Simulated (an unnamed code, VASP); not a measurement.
**C: VASP beside the unnamed code**

```
CELL_PARAMETERS angstrom
2.46658 0.00000 0.00000
0.00000 4.27208 0.00000
0.00000 0.00000 8.44226
ATOMIC_POSITIONS crystal
C 0.50000 0.66661 0.50000
C 0.00000 0.83339 0.50000
C 0.50000 0.16661 0.00000
C 0.00000 0.33339 0.00000
C 0.00000 0.66661 0.00000
C 0.50000 0.83339 0.00000
C 0.00000 0.16661 0.50000
C 0.50000 0.33339 0.50000
```

Change from the starting cell: strain along c alone, the other axes held, atoms relaxed: -1.0 %.

Alike in both runs: functional PBE; k mesh 14 × 8 × 4; occupations gaussian, width 0.1 eV; no spin polarisation.

The unnamed code relaxed the structure, and its values are those at the end. VASP's run is a single point on that final structure, the one shown.

|  | VASP | unnamed code |
| --- | --- | --- |
| version | VASP 6.6.1 | unnamed code |
| potentials or method | VASP PAW PBE potentials, release 64 (C) | scalar-relativistic, plane waves, PAW |
| plane-wave cutoff (eV) | 520 | 420 |
| valence electrons in the cell | 32 | 32 |

VASP gave:

```
gap on the k mesh at the Fermi level (eV) : 0.48
least direct gap on the mesh (eV)         : 0.48
pressure (GPa)                            : 0.4
```

Q: What did the unnamed code give for the same quantities?

A: gap on the k mesh at the Fermi level (eV): 0.48; least direct gap on the mesh (eV): 0.48; pressure (GPa): 0.0.

The unnamed code's warnings: stress scf threshold loose.

How long it took:

- unnamed code: 60 s of wall time on 1 thread of an Intel Xeon at 2.5 GHz (Skylake/Cascade Lake), started by `dft run input.yaml --threads 1 --pin off --max-ram 2560MiB --backend cpu --events-out ev --progress --plain --runs-dir out`.

Each run was timed once on a shared host, so it is rough. The unnamed code's time covers its whole relaxation, of 3 steps. The unnamed code was a development build.
